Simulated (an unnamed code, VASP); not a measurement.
Mg2BeS3: VASP beside the unnamed code

The input INCAR:

```
SYSTEM = Mg2BeS3
PREC     = Accurate       ! precision mode
ENCUT    = 600            ! plane-wave cutoff, eV
EDIFF    = 1E-6           ! SCF threshold, eV
ISMEAR   = 0              ! smearing method
SIGMA    = 0.1            ! smearing width, eV
LREAL    = .FALSE.        ! projectors in reciprocal space
LASPH    = .TRUE.         ! aspherical terms in the spheres
NELM     = 120            ! most SCF steps
ALGO     = Normal         ! electronic algorithm
ISIF     = 2              ! what is computed and relaxed
LWAVE    = .FALSE.        ! write WAVECAR
LCHARG   = .TRUE.         ! write CHGCAR
GGA      = PE             ! functional
LELF     = .TRUE.         ! ELF
LVHAR    = .TRUE.       
NBANDS   = 21             ! bands
GGA_COMPAT= .FALSE.
```

The input KPOINTS:

```
Automatic mesh
0
G
  6 6 2
  0 0 0
```

The input POSCAR:

```
Mg2BeS3
1.0
    4.0315476900      0.0000000000      0.0000000000
   -2.0157738500      3.4914227200      0.0000000000
    0.0000000000      0.0000000000      9.2133789100
Mg Be S
2 1 3
Direct
    0.3333333300      0.6666666700      0.2391230000
    0.3333333300      0.6666666700      0.7608770000
    0.6666666700      0.3333333300      0.0000000000
    0.6666666700      0.3333333300      0.5000000000
    0.0000000000      0.0000000000      0.0000000000
    0.0000000000      0.0000000000      0.5000000000
```

Input for the unnamed code:

```yaml
crystal:
  lattice:
    - [4.03154769, 0.0, 0.0]
    - [-2.01577385, 3.49142272, 0.0]
    - [0.0, 0.0, 9.21337891]
  atoms:
    - { symbol: Mg, position: [0.33333333, 0.66666667, 0.239123] }
    - { symbol: Mg, position: [0.33333333, 0.66666667, 0.760877] }
    - { symbol: Be, position: [0.66666667, 0.33333333, 0.0] }
    - { symbol: S, position: [0.66666667, 0.33333333, 0.5] }
    - { symbol: S, position: [0.0, 0.0, 0.0] }
    - { symbol: S, position: [0.0, 0.0, 0.5] }
basis:
  ecutwfc: 420
kpoints:
  mp_grid: { grid: [6, 6, 2] }
hamiltonian:
  xc: pbe
scf:
  occupations: { method: gaussian, width: 0.1 }
  lower_state_search: "off"
output:
  forces: true
  stress: true
  eigenvalues: true
```

Change from the starting cell: species swapped into the Sr2Si3Ni type (P-6m2, No. 187).

Alike in both runs: task single point; functional PBE; k mesh 6 × 6 × 2; occupations gaussian, width 0.1 eV; no spin polarisation.

|  | VASP | unnamed code |
| --- | --- | --- |
| version | VASP 6.6.1 | unnamed code |
| potentials or method | VASP PAW PBE potentials, release 64 (Mg, Be, S) | scalar-relativistic, plane waves, PAW |
| plane-wave cutoff (eV) | 600 | 420 |
| valence electrons in the cell | 24 | 40 |

```csv
,VASP,unnamed code,unnamed code less VASP
gap on the k mesh at the Fermi level (eV),none,none,-
pressure (GPa),-3.8,-3.8,+0.06
"traceless stress, the component that is largest in VASP (GPa)",-0.80,-0.85,-0.054
rms of the force components (eV/Å),0.109,0.110,+0.0015
```

Atom by atom the forces differ by 0.001 eV/Å (rms over components). A gap of «none» marks a metal or a gap that the smearing closes. With one functional, cell and mesh, what is left measures potentials, basis and numerics. VASP's potentials hold 24 valence electrons a cell and the unnamed code's 40, so a difference there can come from the potentials and not from the codes.

Time and hardware:

- unnamed code: 3.8 s of wall time on 1 thread of an Arm Neoverse V1, started by `dft run input.yaml --threads 1 --pin off --max-ram 2560MiB --backend cpu --events-out ev --progress --plain --runs-dir out`.

Each time is that of a single run on a shared host, so it is rough. A run may also have computed things that aren't shown. The unnamed code was a development build.
